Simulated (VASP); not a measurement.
# Li3SiN2 (P4/mmm) in VASP: notebook

The runs below take Li3SiN2 through single point, with PBE.

All numbers are computed with VASP 6.6.1; they aren't measurements. Logs are shortened: lines on timing, memory, paths and dates and some standing lists are left out, and cuts for length are marked.

## 1. The cell of the first run

It takes space group P4/mmm (No. 123, tetragonal). The conventional cell has a = 4.247 Å, b = 4.247 Å, c = 3.550 Å, α = 90.00°, β = 90.00°, γ = 90.00°. Within 2.4 Å of Li (site symmetry 4/mmm) lie 2 N at 1.78 Å and 4 Li at 2.12 Å. Within 2.8 Å of Li (site symmetry mmm) lie 2 Li at 2.12 Å and 6 N at 2.12 to 2.77 Å and 4 Si at 2.77 Å. Si (site symmetry 4/mmm) has 2 N at 1.78 Å within 2.4 Å. N (site symmetry 4/mmm) has 2 Si at 1.78 Å and 4 Li at 2.12 Å within 2.4 Å. Within 2.4 Å of N (site symmetry 4/mmm) lie 2 Li at 1.78 Å.

The cell was generated, and may not be a known phase.

## 2. Single point, PBE

INCAR reads:

```
SYSTEM = Li3SiN2
PREC = Accurate
ENCUT = 520
EDIFF = 1E-6
ISMEAR = 0
SIGMA = 0.1
LREAL = .False.
LASPH = .True.
NELM = 100
ALGO = Normal
ISIF = 2
LWAVE = .False.
LCHARG = .False.
GGA = PE
NBANDS = 20
```

KPOINTS reads:

```
regular mesh
0
Gamma
  10 10 10
  0 0 0
```

POSCAR reads:

```
Li3SiN2
1.0
    4.2469838951      0.0000000000      0.0000000000
    0.0000000000      4.2469838951      0.0000000000
    0.0000000000      0.0000000000      3.5504743600
Li Si N
3 1 2
Direct
    0.5000000000      0.5000000000      0.5000000000
    0.0000000000      0.5000000000      0.5000000000
    0.5000000000      0.0000000000      0.5000000000
    0.0000000000      0.0000000000      0.0000000000
    0.0000000000      0.0000000000      0.5000000000
    0.5000000000      0.5000000000      0.0000000000
```

Potentials or basis: VASP PAW PBE potentials, release 64 (Li_sv, Si, N).

Launch:

```bash
$ cat potpaw_PBE.64/Li_sv/POTCAR potpaw_PBE.64/Si/POTCAR potpaw_PBE.64/N/POTCAR > POTCAR
$ mpirun -np 1 vasp_std > vasp.out
```

OUTCAR:

```text
SYSTEM = Li3SiN2
   PREC = Accurate
   ENCUT = 520
   EDIFF = 1E-6
   ISMEAR = 0
   LREAL = .False.
   LASPH = .True.
   NELM = 100
   ISIF = 2
   GGA = PE

 ion  position               nearest neighbor table
   1  0.500  0.500  0.500-   6 1.78   6 1.78   2 2.12   3 2.12   3 2.12   2 2.12
   2  0.000  0.500  0.500-   1 2.12   5 2.12   5 2.12   1 2.12   4 2.77   4 2.77   4 2.77   4 2.77

   3  0.500  0.000  0.500-   1 2.12   5 2.12   1 2.12   5 2.12   4 2.77   4 2.77   4 2.77   4 2.77

   4  0.000  0.000  0.000-   5 1.78   5 1.78   2 2.77   2 2.77   3 2.77   3 2.77   2 2.77   2 2.77
                             3 2.77   3 2.77
   5  0.000  0.000  0.500-   4 1.78   4 1.78   2 2.12   3 2.12   2 2.12   3 2.12
   6  0.500  0.500  0.000-   1 1.78   1 1.78

  LATTYP: Found a simple tetragonal cell.
 ALAT       =     4.2469838951
 C/A-ratio  =     0.8359990166

  Lattice vectors:

 A1 = (   4.2469838951,   0.0000000000,   0.0000000000)
 A2 = (   0.0000000000,   4.2469838951,   0.0000000000)
 A3 = (   0.0000000000,   0.0000000000,   3.5504743600)

Analysis of symmetry for initial positions (statically):
=====================================================================
 Subroutine PRICEL returns:
 Original cell was already a primitive cell.

 Routine SETGRP: Setting up the symmetry group for a
 simple tetragonal supercell.

 Subroutine GETGRP returns: Found 16 space group operations
 (whereof 16 operations were pure point group operations)
 out of a pool of 16 trial point group operations.

The static configuration has the point symmetry D_4h.

Analysis of symmetry for dynamics (positions and initial velocities):
=====================================================================
 Subroutine PRICEL returns:
 Original cell was already a primitive cell.

 Routine SETGRP: Setting up the symmetry group for a
 simple tetragonal supercell.

 Subroutine GETGRP returns: Found 16 space group operations
 (whereof 16 operations were pure point group operations)
 out of a pool of 16 trial point group operations.

The dynamic configuration has the point symmetry D_4h.

 Subroutine INISYM returns: Found 16 space group operations
 (whereof 16 operations are pure point group operations),
 and found     1 'primitive' translations

----------------------------------------------------------------------------------------

                                     Primitive cell

  volume of cell :      64.0395

  direct lattice vectors                    reciprocal lattice vectors
     4.246983895  0.000000000  0.000000000     0.235461218  0.000000000  0.000000000
     0.000000000  4.246983895  0.000000000     0.000000000  0.235461218  0.000000000
     0.000000000  0.000000000  3.550474360     0.000000000  0.000000000  0.281652506

  length of vectors
     4.246983895  4.246983895  3.550474360     0.235461218  0.235461218  0.281652506

  position of ions in fractional coordinates (direct lattice)
     0.500000000  0.500000000  0.500000000
     0.000000000  0.500000000  0.500000000
     0.500000000  0.000000000  0.500000000
     0.000000000  0.000000000  0.000000000
     0.000000000  0.000000000  0.500000000
     0.500000000  0.500000000  0.000000000

  ion indices of the primitive-cell ions
   primitive index   ion index
                 1           1
                 2           2
                 3           3
                 4           4
                 5           5
                 6           6

----------------------------------------------------------------------------------------

 KPOINTS: regular mesh

Automatic generation of k-mesh.
 Grid dimensions read from file:
 generate k-points for:   10   10   10

 Generating k-lattice:

  Cartesian coordinates                     Fractional coordinates (reciprocal lattice)
     0.023546122  0.000000000  0.000000000     0.100000000  0.000000000  0.000000000
     0.000000000  0.023546122  0.000000000     0.000000000  0.100000000  0.000000000
     0.000000000  0.000000000  0.028165251     0.000000000  0.000000000  0.100000000

  Length of vectors
     0.023546122  0.023546122  0.028165251

  Shift w.r.t. Gamma in fractional coordinates (k-lattice)
     0.000000000  0.000000000  0.000000000

 Subroutine IBZKPT returns following result:
 ===========================================

 Found    126 irreducible k-points:

 Following reciprocal coordinates:
            Coordinates               Weight
  0.000000  0.000000  0.000000      1.000000
  0.100000  0.000000  0.000000      4.000000
  0.200000  0.000000  0.000000      4.000000
  0.300000  0.000000  0.000000      4.000000
  0.400000  0.000000  0.000000      4.000000
  0.500000  0.000000  0.000000      2.000000
[... 16 lines left out ...]
  0.100000  0.000000  0.100000      8.000000
  0.200000  0.000000  0.100000      8.000000
 [... further k-points ...]
   k-points           NKPTS =    126   k-points in BZ     NKDIM =    126   number of bands    NBANDS=     20
   number of dos      NEDOS =    301   number of ions     NIONS =      6
   total plane-waves  NPLWV =  28672
   dimension x,y,z NGX =    32 NGY =   32 NGZ =   28
   dimension x,y,z NGXF=    64 NGYF=   64 NGZF=   56
   ions per type =               3   1   2
   NGX,Y,Z   is equivalent  to a cutoff of  12.53, 12.53, 13.11 a.u.
   NGXF,Y,Z  is equivalent  to a cutoff of  25.05, 25.05, 26.22 a.u.
 SYSTEM =  Li3SiN2
   PREC   = accura    normal or accurate (medium, high low for compatibility)
   ISTART =      0    job   : 0-new  1-cont  2-samecut
   ICHARG =      2    charge: 1-file 2-atom 10-const
   ISPIN  =      1    spin polarized calculation?
   LNONCOLLINEAR =      F non collinear calculations
   LSORBIT =      F    spin-orbit coupling
   LASPH  =      T    aspherical Exc in radial PAW
   ENCUT  =  520.0 eV  38.22 Ry    6.18 a.u.   7.90  7.90  6.60*2*pi/ulx,y,z
   NELM   =    100;   NELMIN=  2; NELMDL= -5     # of ELM steps
   EDIFF  = 0.1E-05   stopping-criterion for ELM
   LREAL  =      F    real-space projection
   EDIFFG = 0.1E-04   stopping-criterion for IOM
   NSW    =      0    number of steps for IOM
   IBRION =     -1    ionic relax: 0-MD 1-quasi-New 2-CG
   NFREE  =      0    steps in history (QN), initial steepest desc. (CG)
   ISIF   =      2    stress and relaxation
   ISYM   =      2    0-nonsym 1-usesym 2-fastsym
   POTIM  = 0.5000    time-step for ionic-motion
   TEBEG  =    0.0;   TEEND  =   0.0 temperature during run
   PSTRESS=    0.0 pullay stress
   NELECT =      23.0000    total number of electrons
   NUPDOWN=      -1.0000    fix difference up-down
   EMIN   =  10.00;   EMAX   =-10.00  energy-range for DOS
   EFERMI =   0.00;   METHOD = LEGACY
   ISMEAR =     0;   SIGMA  =   0.10  broadening in eV -4-tet -1-fermi 0-gaus
   EFERMI_NEDOS =   21; number of points for ismear=-14 and -15
   IALGO  =     38    algorithm
   IMIX   =      4    mixing-type and parameters
     AMIX     =   0.40;   BMIX     =  1.00
     AMIX_MAG =   1.60;   BMIX_MAG =  1.00
  volume/ion in A,a.u.               =      10.67        72.03
  Fermi-wavevector in a.u.,A,eV,Ry     =   1.163684  2.199043 18.424458  1.354159
  Thomas-Fermi vector in A             =   2.300230
   LORBIT       =      0    0 simple, 1 ext, 2 COOP (PROOUT), +10 PAW based schemes
   GGA     = PE    functional components
   LHFCALC =     F    Hartree Fock is set to
   AEXX    =    0.0000 exact exchange contribution
   IVDW    =     0    specifies the selected vdW correction
   LEPSILON=     F    determine dielectric tensor
   LRPA    =     F    only Hartree local field effects (RPA)
 non-spin polarized calculation
 Gauss-broadening in eV      SIGMA  =   0.10
  energy-cutoff  :      520.00
  volume of cell :       64.04
 maximum number of plane-waves:      1744
 NGX is ok and might be reduce to    32

 number of electron      22.9999986 magnetization

 Free energy of the ion-electron system (eV)
  ---------------------------------------------------
  ext. energy  EPLUGINS =         0.00000000
  ---------------------------------------------------
  free energy    TOTEN  =       -26.67415433 eV

  energy without entropy =      -26.66732265  energy(sigma->0) =      -26.67073849

 E-fermi :   4.7107     XC(G=0):  -9.7914

 val. band max:        4.6879957287   @ k =   0.2000   0.2000   0.2000
 cond. band min:       4.7139577844   @ k =   0.3000   0.0000   0.3000
 fundamental gap:      0.0259620557
 Fermi energy:         4.7106972867

 k-point     1 :       0.0000    0.0000    0.0000
  band No.  band energies     occupation
      1     -41.9683      2.00000
      2     -41.9375      2.00000
      3     -40.3791      2.00000
      4     -11.9181      2.00000
      5      -7.4160      2.00000
      6      -2.5057      2.00000
[... 12 lines left out ...]
     19      12.2186      0.00000
     20      13.3945      0.00000

 k-point     2 :       0.1000    0.0000    0.0000
  band No.  band energies     occupation
      1     -41.9673      2.00000
      2     -41.9380      2.00000
      3     -40.3799      2.00000
      4     -11.9166      2.00000
      5      -7.4257      2.00000
      6      -2.4976      2.00000
[... 12 lines left out ...]
     19      12.8453      0.00000
     20      13.0432      0.00000

 k-point     3 :       0.2000    0.0000    0.0000
  band No.  band energies     occupation
      1     -41.9644      2.00000
      2     -41.9393      2.00000
      3     -40.3817      2.00000
      4     -11.9127      2.00000
      5      -7.4504      2.00000
      6      -2.4762      2.00000
[... 12 lines left out ...]
     19      12.4061      0.00000
     20      13.3515      0.00000

 k-point     4 :       0.3000    0.0000    0.0000
  band No.  band energies     occupation
      1     -41.9602      2.00000
      2     -41.9416      2.00000
      3     -40.3839      2.00000
      4     -11.9079      2.00000
      5      -7.4803      2.00000
      6      -2.4494      2.00000
[... 429 lines left out ...]
 k-point    23 :       0.1000    0.0000    0.1000
  band No.  band energies     occupation
      1     -41.9672      2.00000
      2     -41.9379      2.00000
      3     -40.3796      2.00000
      4     -11.8578      2.00000
      5      -7.4676      2.00000
      6      -2.8990      2.00000
[... 12 lines left out ...]
     19      12.7895      0.00000
     20      13.0369      0.00000

 k-point    24 :       0.2000    0.0000    0.1000
  band No.  band energies     occupation
      1     -41.9643      2.00000
      2     -41.9392      2.00000
      3     -40.3814      2.00000
      4     -11.8546      2.00000
      5      -7.4853      2.00000
      6      -2.9000      2.00000
[... 12 lines left out ...]
     19      12.8915      0.00000
     20      13.4559      0.00000

 [... further k-points ...]

------------------------ aborting loop because EDIFF is reached ----------------------------------------

  FORCE on cell =-STRESS in cart. coord.  units (eV):
  Direction    XX          YY          ZZ          XY          YZ          ZX
  --------------------------------------------------------------------------------------
  -------------------------------------------------------------------------------------
  Total       -0.0480982     -0.0480982      0.1539939      0.0000000      0.0000000      0.0000000
  in kB       -1.2033507     -1.2033507      3.8527114      0.0000000      0.0000000      0.0000000
  external PRESSURE =       0.4820033 kB  Pullay stress =       0.0000000 kB

 VOLUME and BASIS-vectors are now :
 -----------------------------------------------------------------------------
  energy-cutoff  :      520.00
  volume of cell :       64.04
      direct lattice vectors                 reciprocal lattice vectors
     4.246983895  0.000000000  0.000000000     0.235461218  0.000000000  0.000000000
     0.000000000  4.246983895  0.000000000     0.000000000  0.235461218  0.000000000
     0.000000000  0.000000000  3.550474360     0.000000000  0.000000000  0.281652506

 POSITION                                       TOTAL-FORCE (eV/Angst)
 -----------------------------------------------------------------------------------
      2.12349      2.12349      1.77524         0.000000      0.000000      0.000000
      0.00000      2.12349      1.77524         0.000000      0.000000      0.000000
      2.12349      0.00000      1.77524         0.000000      0.000000      0.000000
      0.00000      0.00000      0.00000         0.000000      0.000000      0.000000
      0.00000      0.00000      1.77524         0.000000      0.000000      0.000000
      2.12349      2.12349      0.00000         0.000000      0.000000      0.000000
 -----------------------------------------------------------------------------------
    total drift:                                0.000000     -0.000000     -0.000000

  FREE ENERGIE OF THE ION-ELECTRON SYSTEM (eV)
  ---------------------------------------------------
  free  energy   TOTEN  =       -26.6741543305 eV

  energy  without entropy=      -26.6673226495  energy(sigma->0) =      -26.67073849
```

It took 45 s on 1 thread of Intel Xeon Platinum 8559C (Emerald Rapids), shared host; peak memory 0.26 GiB.

What came out:

* Free energy: -26.6742 eV
* Band gap on the k mesh: zero (an odd number of electrons rules out a gap without spin polarisation)

Caveat: the cutoff is under 1.25 times the usual one of these potentials, so pressure, stress and relaxed cells hold a basis-set (Pulay) error; an odd number of electrons without spin polarisation forces a metal; a magnetic or distorted state may lie lower.

## 3. Single point, PBE, collinear spin, ferromagnetic start

This run uses another cell than the first one, of 13.93 Å³/atom.

INCAR reads:

```
SYSTEM = Li3SiN2
PREC = Accurate ; ENCUT = 520
EDIFF = 1E-6 ; ISMEAR = 0
SIGMA = 0.1 ; LREAL = .FALSE.
LASPH = .TRUE. ; NELM = 150
ALGO = Normal ; ISIF = 2
LWAVE = .FALSE. ; LCHARG = .TRUE.
ISPIN = 2 ; MAGMOM = 0 0 0 0 1 1
LORBIT = 11 ; GGA = PE
LELF = .TRUE. ; LVHAR = .TRUE.
NBANDS = 24
```

KPOINTS reads:

```
regular mesh
0
G
  4 4 4
  0 0 0
```

Edit POSCAR of step 2 so:

```diff
@@ -2,5 +2,5 @@
 1.0
-    4.2469838951      0.0000000000      0.0000000000
-    0.0000000000      4.2469838951      0.0000000000
-    0.0000000000      0.0000000000      3.5504743600
+    4.2149283100      0.0000000000      0.0000000000
+    0.0000000000      4.2149283100      0.0000000000
+    0.0000000000      0.0000000000      4.7031613800
 Li Si N
```

Potentials or basis: VASP PAW PBE potentials, release 64 (Li_sv, Si, N).

Launch:

```bash
$ cat potpaw_PBE.64/Li_sv/POTCAR potpaw_PBE.64/Si/POTCAR potpaw_PBE.64/N/POTCAR > POTCAR
$ mpirun -np 1 vasp_std > vasp.out
```

Run time: 38 s. Hardware: 1 thread of Intel Xeon Platinum 8559C (Emerald Rapids), shared host; peak memory 0.23 GiB.

The run converged. Its results:

| Quantity | Value |
| --- | --- |
| Free energy | -23.6070 eV |
| Net moment | 0.00 μB per cell |
| Valence electrons inside the program's atomic spheres | Li 2.08, 2.09 (each value once); Si 1.36; N 3.52, 3.37 |

Levels at points of the mesh, in eV from the Fermi level:
Spin up:
```
           k point  band 9  band 10  band 11  band 12  band 13  band 14
(0.00, 0.00, 0.00)   -2.75    -0.77    -0.22    -0.22     3.18     3.86
(0.50, 0.00, 0.00)   -2.14    -1.22    -0.43     0.31     1.71     2.79
(0.50, 0.50, 0.00)   -3.37    -0.92    -0.47    -0.47     2.27     3.86
(0.00, 0.00, 0.50)   -1.50    -0.91    -0.91     0.69     3.16     3.32
(0.50, 0.00, 0.50)   -0.56    -0.18    -0.12     0.08     1.63     1.81
(0.50, 0.50, 0.50)   -2.05    -2.05    -1.33     0.91     3.28     3.28
```
Spin down:
```tsv
k point	band 7	band 8	band 9	band 10	band 11	band 12	band 13	band 14	band 15	band 16
(0.00, 0.00, 0.00)	-4.01	-2.75	-2.75	-0.77	-0.22	-0.22	3.18	3.86	3.86	5.21
(0.50, 0.00, 0.00)	-3.58	-2.59	-2.14	-1.22	-0.43	0.31	1.71	2.79	4.36	4.81
(0.50, 0.50, 0.00)	-3.38	-3.37	-3.37	-0.92	-0.47	-0.47	2.27	3.86	3.86	4.68
(0.00, 0.00, 0.50)	-2.21	-2.21	-1.50	-0.91	-0.91	0.69	3.16	3.32	3.32	4.99
(0.50, 0.00, 0.50)	-2.83	-1.86	-0.56	-0.18	-0.12	0.08	1.63	1.81	2.31	3.59
(0.50, 0.50, 0.50)	-2.42	-2.42	-2.05	-2.05	-1.33	0.91	3.28	3.28	3.40	4.17
```

Caveat: the k points lie up to 0.37 Å⁻¹ apart; the cutoff is under 1.25 times the usual one of these potentials, so pressure, stress and relaxed cells hold a basis-set (Pulay) error.

The gap in the log of VASP goes by the Fermi energy; the results here count the filled bands.